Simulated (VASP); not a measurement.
Wanted: the native input for a VASP 6.6.1 run.

| Item | Value |
| --- | --- |
| Task | electric field gradients |
| Functional | PBE |
| Potentials or basis | VASP PAW PBE potentials, release 64 (Li_sv) |
| Cutoff | 520 eV |
| k mesh | 14 × 14 × 14 |
| Occupations | fermi-dirac, width 0.03 eV |
| Spin | no spin polarisation |
| Dipole correction | no |
| Further INCAR settings | ALGO = Normal; EDIFF = 1e-08; NBANDS = 8 |

The structure of Li lies in POSCAR:

```
Li
1.0
   -1.7177556387      1.7177556387      1.7177556387
    1.7177556387     -1.7177556387      1.7177556387
    1.7177556387      1.7177556387     -1.7177556387
Li
1
Direct
    0.0000000000      0.0000000000      0.0000000000
```

These files were run (other wordings do the same):

INCAR

```
SYSTEM = Li
PREC = Accurate ; ENCUT = 520
EDIFF = 1E-8 ; ISMEAR = -1
SIGMA = 0.03 ; LREAL = .False.
LASPH = .True. ; NELM = 80
ALGO = Normal ; ISIF = 2
LWAVE = .False. ; LCHARG = .False.
GGA = PE ; LEFG = .True.
NBANDS = 8
```

KPOINTS

```
Automatic mesh
0
Gamma
  14 14 14
  0 0 0
```

Potentials or basis: VASP PAW PBE potentials, release 64 (Li_sv).

Run with:

```bash
$ cat potpaw_PBE.64/Li_sv/POTCAR > POTCAR
$ mpirun -np 1 vasp_std > vasp.out
```

Results of the run:

```json
{
  "Band gap on the k mesh": "zero (an odd number of electrons rules out a gap without spin polarisation)",
  "Largest electric field gradient by atom": "under 0.05 V/Å² on every atom"
}
```

It took 22 s on 1 thread of Intel Xeon 8259CL, on a shared host, peak memory 0.13 GiB.
